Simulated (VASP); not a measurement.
Here is a VASP 6.6.1 calculation.

INCAR

```
PREC     = Accurate       # precision mode
ENCUT    = 520            # plane-wave cutoff, eV
EDIFF    = 1E-6           # SCF threshold, eV
ISMEAR   = 0              # smearing method
SIGMA    = 0.1            # smearing width, eV
LREAL    = False          # projectors in reciprocal space
LASPH    = True           # aspherical terms in the spheres
NELM     = 120            # most SCF steps
ALGO     = Normal         # electronic algorithm
ISIF     = 2              # what is computed and relaxed
LWAVE    = False          # write WAVECAR
LCHARG   = False          # write CHGCAR
LDIPOL   = True         
IDIPOL   = 3            
DIPOL    = 0.5 0.5 0.391
GGA      = PE             # functional
NBANDS   = 14             # bands
GGA_COMPAT= False        
NELMDL   = -8
```

File KPOINTS:

```
Automatic mesh
0
Gamma
  9 9 1
```

The input POSCAR:

```
Mg4Si
1.0
    3.2100692859      0.0000000000      0.0000000000
   -1.6050346429      2.7800015495      0.0000000000
    0.0000000000      0.0000000000     23.2147784313
Mg Si
4 1
Direct
    0.6666666667      0.3333333333      0.1723040352
    0.3333333333      0.6666666666      0.2829644272
    0.6666666667      0.3333333333      0.3920793237
    0.3333333333      0.6666666666      0.5046258988
    0.3333333333      1.1666666666      0.6014030776
```

Potentials or basis: VASP PAW PBE potentials, release 64 (Mg, Si).

Run with:

```bash
$ cat potpaw_PBE.64/Mg/POTCAR potpaw_PBE.64/Si/POTCAR > POTCAR
$ mpirun -np 1 vasp_std > vasp.out
```

Task: Predict the largest force.

Result: 0.049 eV/Å.

Task: What does it give for the band gap on the k mesh?

Result: Zero (bands 6 and 7 overlap by 0.26 eV).

Forces on the atoms (eV/Å):
```
Mg  -0.005 -0.003 -0.049
Mg   0.001  0.000  0.047
Mg  -0.025 -0.014  0.028
Mg  -0.003 -0.002 -0.009
Si   0.032  0.018 -0.017
```

Run time: the PBE single point behind this (5 atoms in its input) took 84 s of wall time on one MPI rank of Intel Xeon 8481C. The host was shared, so the time is rough.
